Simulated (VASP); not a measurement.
# KBr (R-3m) in VASP: single point with PBE

Aim: the single point of KBr with PBE.

Everything below comes from runs of VASP 6.6.1. Logs are shortened: lines on timing, memory, paths and dates and some standing lists are left out, and cuts for length are marked.

### 1 The cell of the first run

The structure is trigonal, space group R-3m (No. 166). The conventional cell has a = 5.163 Å, b = 5.163 Å, c = 10.593 Å, α = 90.00°, β = 90.00°, γ = 120.00°. Within 4.7 Å of K (site symmetry -3m) lie 6 Br at 3.46 Å and 6 K at 4.62 Å. Within 4.7 Å of Br (site symmetry -3m) lie 6 K at 3.46 Å and 6 Br at 4.62 Å.

### 2 Single point, PBE (strained)

File INCAR:

```
PREC = Accurate
ENCUT = 500
EDIFF = 1E-6
ISMEAR = 0
SIGMA = 0.02
LREAL = F
LASPH = T
NELM = 120
ALGO = Normal
ISIF = 2
LWAVE = F
LCHARG = F
GGA = PE
NBANDS = 15
GGA_COMPAT = F
```

File KPOINTS:

```
regular mesh
0
Gamma
  6 6 6
```

File POSCAR:

```
KBr
1.0
    0.0000000000      3.6506581500      3.6506581500
    3.6506581500      0.0000000000      3.6506581500
    3.2555581500      3.2555581500      0.3951000000
K Br
1 1
Direct
    0.0000000000      0.0000000000      0.0000000000
    0.5000000000      0.5000000000      0.5000000000
```

Potentials or basis: VASP PAW PBE potentials, release 64 (K_sv, Br).

Launch:

```
$ cat potpaw_PBE.64/K_sv/POTCAR potpaw_PBE.64/Br/POTCAR > POTCAR
$ mpirun -np 1 vasp_std > vasp.out
```

OUTCAR:

```text
PREC = Accurate
   ENCUT = 500
   EDIFF = 1E-6
   ISMEAR = 0
   LREAL = F
   LASPH = T
   NELM = 120
   ISIF = 2
   GGA = PE

 ion  position               nearest neighbor table
   1  0.000  0.000  0.000-
   2  0.500  0.500  0.500-

  LATTYP: Found a trigonal (rhomboedric) cell.
 ALAT       =     4.6209762763
 COS(alpha) =     0.3758702897

  Lattice vectors:

 A1 = (   3.2555581500,  -0.3951000000,  -3.2555581500)
 A2 = (  -0.3951000000,   3.2555581500,  -3.2555581500)
 A3 = (   3.2555581500,   3.2555581500,   0.3951000000)

Analysis of symmetry for initial positions (statically):
=====================================================================
 Subroutine PRICEL returns:
 Original cell was already a primitive cell.

 Routine SETGRP: Setting up the symmetry group for a
 trigonal (rhombohedral) supercell.

 Subroutine GETGRP returns: Found 12 space group operations
 (whereof 12 operations were pure point group operations)
 out of a pool of 12 trial point group operations.

The static configuration has the point symmetry D_3d.

Analysis of symmetry for dynamics (positions and initial velocities):
=====================================================================
 Subroutine PRICEL returns:
 Original cell was already a primitive cell.

 Routine SETGRP: Setting up the symmetry group for a
 trigonal (rhombohedral) supercell.

 Subroutine GETGRP returns: Found 12 space group operations
 (whereof 12 operations were pure point group operations)
 out of a pool of 12 trial point group operations.

The dynamic configuration has the point symmetry D_3d.

 Subroutine INISYM returns: Found 12 space group operations
 (whereof 12 operations are pure point group operations),
 and found     1 'primitive' translations

----------------------------------------------------------------------------------------

                                     Primitive cell

  volume of cell :      81.5100

  direct lattice vectors                    reciprocal lattice vectors
     0.000000000  3.650658150  3.650658150    -0.145809445  0.128113766  0.145809445
     3.650658150  0.000000000  3.650658150     0.128113766 -0.145809445  0.145809445
     3.255558150  3.255558150  0.395100000     0.163505123  0.163505123 -0.163505123

  length of vectors
     5.162810267  5.162810267  4.620976276     0.242763105  0.242763105  0.283199181

  position of ions in fractional coordinates (direct lattice)
     0.000000000  0.000000000  0.000000000
     0.500000000  0.500000000  0.500000000

  ion indices of the primitive-cell ions
   primitive index   ion index
                 1           1
                 2           2

----------------------------------------------------------------------------------------

 KPOINTS: regular mesh

Automatic generation of k-mesh.
 Grid dimensions read from file:
 generate k-points for:    6    6    6

 Generating k-lattice:

  Cartesian coordinates                     Fractional coordinates (reciprocal lattice)
    -0.024301574  0.021352294  0.024301574     0.166666667  0.000000000  0.000000000
     0.021352294 -0.024301574  0.024301574     0.000000000  0.166666667  0.000000000
     0.027250854  0.027250854 -0.027250854     0.000000000  0.000000000  0.166666667

  Length of vectors
     0.040460518  0.040460518  0.047199864

  Shift w.r.t. Gamma in fractional coordinates (k-lattice)
     0.000000000  0.000000000  0.000000000

 Subroutine IBZKPT returns following result:
 ===========================================

 Found     32 irreducible k-points:

 Following reciprocal coordinates:
            Coordinates               Weight
  0.000000  0.000000  0.000000      1.000000
  0.166667  0.000000  0.000000      6.000000
  0.333333  0.000000  0.000000      6.000000
  0.500000  0.000000 -0.000000      3.000000
  0.166667  0.166667  0.000000      6.000000
  0.333333  0.166667  0.000000     12.000000
[... 16 lines left out ...]
 -0.166667  0.500000  0.166667     12.000000
 -0.333333 -0.333333  0.166667      6.000000
 [... further k-points ...]
   k-points           NKPTS =     32   k-points in BZ     NKDIM =     32   number of bands    NBANDS=     15
   number of dos      NEDOS =    301   number of ions     NIONS =      2
   total plane-waves  NPLWV =  57600
   dimension x,y,z NGX =    40 NGY =   40 NGZ =   36
   dimension x,y,z NGXF=    80 NGYF=   80 NGZF=   72
   ions per type =               1   1
   NGX,Y,Z   is equivalent  to a cutoff of  12.88, 12.88, 12.95 a.u.
   NGXF,Y,Z  is equivalent  to a cutoff of  25.76, 25.76, 25.90 a.u.
 SYSTEM =  unknown system
   PREC   = accura    normal or accurate (medium, high low for compatibility)
   ISTART =      0    job   : 0-new  1-cont  2-samecut
   ICHARG =      2    charge: 1-file 2-atom 10-const
   ISPIN  =      1    spin polarized calculation?
   LNONCOLLINEAR =      F non collinear calculations
   LSORBIT =      F    spin-orbit coupling
   LASPH  =      T    aspherical Exc in radial PAW
   ENCUT  =  500.0 eV  36.75 Ry    6.06 a.u.   9.41  9.41  8.43*2*pi/ulx,y,z
   NELM   =    120;   NELMIN=  2; NELMDL= -5     # of ELM steps
   EDIFF  = 0.1E-05   stopping-criterion for ELM
   LREAL  =      F    real-space projection
[... 7 lines left out ...]
   TEBEG  =    0.0;   TEEND  =   0.0 temperature during run
   PSTRESS=    0.0 pullay stress
   NELECT =      16.0000    total number of electrons
   NUPDOWN=      -1.0000    fix difference up-down
   EMIN   =  10.00;   EMAX   =-10.00  energy-range for DOS
   EFERMI =   0.00;   METHOD = LEGACY
   ISMEAR =     0;   SIGMA  =   0.02  broadening in eV -4-tet -1-fermi 0-gaus
   EFERMI_NEDOS =   21; number of points for ismear=-14 and -15
   IALGO  =     38    algorithm
   IMIX   =      4    mixing-type and parameters
     AMIX     =   0.40;   BMIX     =  1.00
     AMIX_MAG =   1.60;   BMIX_MAG =  1.00
  volume/ion in A,a.u.               =      40.76       275.03
  Fermi-wavevector in a.u.,A,eV,Ry     =   0.951432  1.797946 12.316309  0.905223
  Thomas-Fermi vector in A             =   2.079902
   LORBIT       =      0    0 simple, 1 ext, 2 COOP (PROOUT), +10 PAW based schemes
   GGA     = PE    functional components
   LHFCALC =     F    Hartree Fock is set to
   AEXX    =    0.0000 exact exchange contribution
   IVDW    =     0    specifies the selected vdW correction
   LEPSILON=     F    determine dielectric tensor
   LRPA    =     F    only Hartree local field effects (RPA)
 non-spin polarized calculation
 Gauss-broadening in eV      SIGMA  =   0.02
  energy-cutoff  :      500.00
  volume of cell :       81.51
 maximum number of plane-waves:      2088
 NGX is ok and might be reduce to    40

 number of electron      16.0000001 magnetization

 Free energy of the ion-electron system (eV)
  ---------------------------------------------------
  ext. energy  EPLUGINS =         0.00000000
  ---------------------------------------------------
  free energy    TOTEN  =        -6.16061158 eV

  energy without entropy =       -6.16061158  energy(sigma->0) =       -6.16061158

 E-fermi :  -1.8081     XC(G=0):  -6.8939

 val. band max:       -1.9483052677   @ k =   0.0000   0.0000   0.0000
 cond. band min:       1.8824933363   @ k =   0.0000   0.0000   0.0000
 fundamental gap:      3.8307986040
 Fermi energy:        -1.8081291074

 k-point     1 :       0.0000    0.0000    0.0000
  band No.  band energies     occupation
      1     -30.3317      2.00000
      2     -14.2987      2.00000
      3     -13.8121      2.00000
      4     -13.7854      2.00000
      5     -13.7854      2.00000
      6      -2.2127      2.00000
      7      -2.2127      2.00000
      8      -1.9483      2.00000
      9       1.8825      0.00000
     10       4.9533      0.00000
     11       4.9533      0.00000
     12       6.2348      0.00000
     13       6.2348      0.00000
     14       6.3814      0.00000
     15       9.1070      0.00000

 k-point     2 :       0.1667    0.0000    0.0000
  band No.  band energies     occupation
      1     -30.3311      2.00000
      2     -14.3573      2.00000
      3     -13.8130      2.00000
      4     -13.7847      2.00000
      5     -13.7170      2.00000
      6      -2.4765      2.00000
      7      -2.2611      2.00000
      8      -2.0268      2.00000
      9       2.4293      0.00000
     10       5.0027      0.00000
     11       5.2103      0.00000
     12       6.4551      0.00000
     13       6.4733      0.00000
     14       6.5645      0.00000
     15       9.5631      0.00000

 k-point     3 :       0.3333    0.0000    0.0000
  band No.  band energies     occupation
      1     -30.3298      2.00000
      2     -14.4471      2.00000
      3     -13.8170      2.00000
      4     -13.7832      2.00000
      5     -13.6049      2.00000
      6      -2.9376      2.00000
      7      -2.3546      2.00000
      8      -2.1254      2.00000
      9       3.5263      0.00000
     10       5.1092      0.00000
     11       5.9010      0.00000
     12       6.9994      0.00000
     13       7.0629      0.00000
     14       7.3615      0.00000
     15       8.4537      0.00000

 k-point     4 :       0.5000    0.0000   -0.0000
  band No.  band energies     occupation
      1     -30.3291      2.00000
      2     -14.4843      2.00000
      3     -13.8190      2.00000
      4     -13.7824      2.00000
      5     -13.5562      2.00000
      6      -3.1359      2.00000
      7      -2.3997      2.00000
      8      -2.1681      2.00000
      9       4.1283      0.00000
     10       5.2347      0.00000
     11       6.5596      0.00000
     12       7.2036      0.00000
     13       7.5558      0.00000
     14       7.9452      0.00000
     15       8.3352      0.00000
[... 307 lines left out ...]
 k-point    22 :      -0.3333    0.5000    0.1667
  band No.  band energies     occupation
      1     -30.3275      2.00000
      2     -14.2951      2.00000
      3     -13.8615      2.00000
      4     -13.8086      2.00000
      5     -13.7241      2.00000
      6      -2.7601      2.00000
      7      -2.6107      2.00000
      8      -2.4018      2.00000
      9       4.3245      0.00000
     10       5.2322      0.00000
     11       5.6994      0.00000
     12       6.4441      0.00000
     13       7.2751      0.00000
     14       8.2340      0.00000
     15       8.2903      0.00000

 k-point    23 :      -0.1667    0.5000    0.1667
  band No.  band energies     occupation
      1     -30.3279      2.00000
      2     -14.3657      2.00000
      3     -13.8485      2.00000
      4     -13.7979      2.00000
      5     -13.6622      2.00000
      6      -2.8146      2.00000
      7      -2.6201      2.00000
      8      -2.3746      2.00000
      9       4.7384      0.00000
     10       5.1129      0.00000
     11       5.8592      0.00000
     12       6.4869      0.00000
     13       7.3215      0.00000
     14       8.0431      0.00000
     15       8.0638      0.00000

 k-point    24 :      -0.3333   -0.3333    0.1667
  band No.  band energies     occupation
      1     -30.3272      2.00000
      2     -14.2847      2.00000
      3     -13.8165      2.00000
      4     -13.8098      2.00000
      5     -13.7784      2.00000
      6      -2.8440      2.00000
      7      -2.5502      2.00000
      8      -2.3781      2.00000
      9       4.0120      0.00000
     10       4.9529      0.00000
     11       6.0720      0.00000
     12       6.8393      0.00000
     13       7.1367      0.00000
     14       8.0534      0.00000
     15       8.1999      0.00000

 [... further k-points ...]
[... 5 lines left out ...]
  --------------------------------------------------------------------------------------
  -------------------------------------------------------------------------------------
  Total       -0.5055490     -0.5055490     -0.5055490      0.2304684     -0.2304684     -0.2304684
  in kB       -9.9371736     -9.9371736     -9.9371736      4.5301327     -4.5301327     -4.5301327
  external PRESSURE =      -9.9371736 kB  Pullay stress =       0.0000000 kB

 VOLUME and BASIS-vectors are now :
 -----------------------------------------------------------------------------
  energy-cutoff  :      500.00
  volume of cell :       81.51
      direct lattice vectors                 reciprocal lattice vectors
     0.000000000  3.650658150  3.650658150    -0.145809445  0.128113766  0.145809445
     3.650658150  0.000000000  3.650658150     0.128113766 -0.145809445  0.145809445
     3.255558150  3.255558150  0.395100000     0.163505123  0.163505123 -0.163505123

 POSITION                                       TOTAL-FORCE (eV/Angst)
 -----------------------------------------------------------------------------------
      0.00000      0.00000      0.00000        -0.000000     -0.000000      0.000000
      3.45311      3.45311      3.84821         0.000000      0.000000     -0.000000
 -----------------------------------------------------------------------------------
    total drift:                                0.000000     -0.000000     -0.000000

  FREE ENERGIE OF THE ION-ELECTRON SYSTEM (eV)
  ---------------------------------------------------
  free  energy   TOTEN  =        -6.1606115830 eV

  energy  without entropy=       -6.1606115830  energy(sigma->0) =       -6.16061158
```

It took 63 s on 1 thread of Intel Xeon 8259CL, shared host; peak memory 0.24 GiB.

What came out:

| Item | Value |
| --- | --- |
| Free energy | -6.1606 eV |
| Pressure | -1.0 GPa |
| Band gap on the k mesh | 3.83 eV |

Caveat: the cell differs from its parent crystal (strained).
